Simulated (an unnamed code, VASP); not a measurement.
# MgZn3O4 in VASP and in the unnamed code

```
Mg Zn O
1.0
     4.61300    0.00000    0.00000
     0.00000    4.61300    0.00000
     0.00000    0.00000    4.61300
Mg Zn O
1 3 4
Direct
  0.00000 0.00000 0.00000
  0.50000 0.00000 0.50000
  0.50000 0.50000 0.00000
  0.00000 0.50000 0.50000
  0.24832 0.75168 0.75168
  0.24832 0.24832 0.24832
  0.75168 0.75168 0.24832
  0.75168 0.24832 0.75168
```

Alike in both runs: task single point; functional r2SCAN; k mesh 6 × 6 × 6; occupations gaussian, width 0.02 eV; no spin polarisation.

```csv
,VASP,unnamed code
version,VASP 6.6.1,unnamed code
potentials or method,"VASP PAW PBE potentials, release 64 (Mg, Zn, O), cutoff 520 eV","scalar-relativistic, plane waves, PAW"
valence electrons in the cell,62,70
```

|  | VASP | unnamed code | unnamed code less VASP |
| --- | --- | --- | --- |
| gap on the k mesh at the Fermi level (eV) | 1.74 | 1.75 | +0.005 |
| least direct gap on the mesh (eV) | 1.74 | 1.75 | +0.005 |
| pressure (GPa) | -4.8 | -5.2 | -0.45 |
| rms of the force components (eV/Å) | 0.005 | 0.036 | +0.0304 |

VASP's potentials were made for PBE, not for r2SCAN. Atom by atom the forces differ by 0.030 eV/Å (rms over components). VASP's potentials hold 62 valence electrons a cell and the unnamed code's 70, so a difference there can come from the potentials and not from the codes.

How long it took:

- unnamed code: 88 s of wall time on 1 thread of an Intel Xeon 6975P-C (Granite Rapids), started by `dft run input.yaml --threads 1 --pin off --max-ram 2560MiB --backend cpu --events-out ev --progress --plain --runs-dir out`.

Each run was timed once on a shared host, so it is rough. A time includes anything else that the run computed. The unnamed code was a development build. These times show the scale of the cost.
